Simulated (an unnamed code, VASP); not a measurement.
Ba2Hf2O in VASP and in the unnamed code

```
Ba Hf O
1.0
     3.51584    0.00000    0.00000
    -1.75792    3.04481    0.00000
     0.00000    0.00000   12.46003
Ba Hf O
2 2 1
Direct
  0.00000 0.00000 0.15816
  0.00000 0.00000 0.84184
  0.33333 0.66667 0.59059
  0.66667 0.33333 0.40941
  0.00000 0.00000 0.50000
```

Alike in both runs: task relaxation of cell and atoms; functional PBE; k mesh 12 × 12 × 4; occupations gaussian, width 0.1 eV; no spin polarisation.

```csv
,VASP,unnamed code
version,VASP 6.6.1,unnamed code
potentials or method,"VASP PAW PBE potentials, release 64 (Ba_sv, Hf_pv, O)","scalar-relativistic, plane waves, PAW"
plane-wave cutoff (eV),600,420
valence electrons in the cell,46,78
```

|  | VASP | unnamed code | unnamed code less VASP |
| --- | --- | --- | --- |
| gap on the k mesh at the Fermi level, each at its own relaxed structure (eV) | none | none | - |
| relaxed volume (Å³/atom) | 27.11 | 26.88 | -0.229 |
| relaxed length of the cell vector where the two differ most in proportion (Å) | 3.539 | 3.528 | -0.0109 |

A gap of «none» marks a metal or a gap that the smearing closes. VASP's potentials hold 46 valence electrons a cell and the unnamed code's 78, so a difference there can come from the potentials and not from the codes.

Spin-orbit coupling is off throughout.

Run times:

|  | VASP | unnamed code |
| --- | --- | --- |
| wall time | not given | 223 s |
| run on | 1 core | 1 thread |
| processor | Intel Xeon 6975P-C (Granite Rapids) | AMD EPYC (Zen 3) |
| launch command | `mpirun -np 1 vasp_std > vasp.out` | `dft run input.yaml --threads 1 --pin off --max-ram 2560MiB --backend cpu --events-out ev --progress --plain --runs-dir out` |

Each time is that of a single run on a shared host, so it is rough. The unnamed code's time covers its whole relaxation, of 4 steps. The unnamed code was a development build. These times show the scale of the cost.
